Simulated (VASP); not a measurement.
Runs of VASP 6.6.1 on PbS. The structure is that of space group P-6m2 (No. 187), or close to it. The cells are those of the table. 

| cell | gap on the mesh (eV) | pressure (GPa) |
| --- | --- | --- |
| a = 3.978, b = 3.978, c = 3.684 Å, angles 90.0, 90.0, 120.0°, 2 atoms | none | -0.2 |
| a = 4.196, b = 4.196, c = 3.887 Å, angles 90.0, 90.0, 120.0°, 2 atoms | none | -7.2 |
| a = 4.053, b = 4.053, c = 3.754 Å, angles 90.0, 90.0, 120.0°, 2 atoms | none | (a) |
| a = 4.126, b = 4.126, c = 3.822 Å, angles 90.0, 90.0, 120.0°, 2 atoms | none | -5.5 |
| a = 4.161, b = 4.161, c = 3.854 Å, angles 90.0, 90.0, 120.0°, 2 atoms | none | (b) |

Alike in all rows: task single point; level LDA; potentials or basis VASP PAW LDA potentials, release 64 (Pb_d, S); no spin polarisation; k mesh 6 × 6 × 6; cutoff (eV) 500; smearing fermi-dirac 0.1 eV.

Fill in the values left out.

(a) -3.3; (b) -6.4.

Caveats: spin-orbit coupling is left out, which moves the levels of the heavy elements; the cell stands under tension (at least some runs); semilocal functionals underestimate gaps, and a narrow one can read as zero (at least some runs).

A k mesh can miss the band edges, and the runs leave out spin-orbit coupling on Pb.

A gap of «none» marks levels without a gap at the run's occupations.

Run times: 5 timed runs behind this (LDA single point; inputs of 2 atoms) needed 22 to 30 s of wall time each (median 30 s), on one MPI rank of Intel Xeon Platinum 8259CL (Skylake/Cascade Lake). Launch command: `mpirun -np 1 vasp_std > vasp.out`. The hosts were shared with other jobs, which can slow a run.
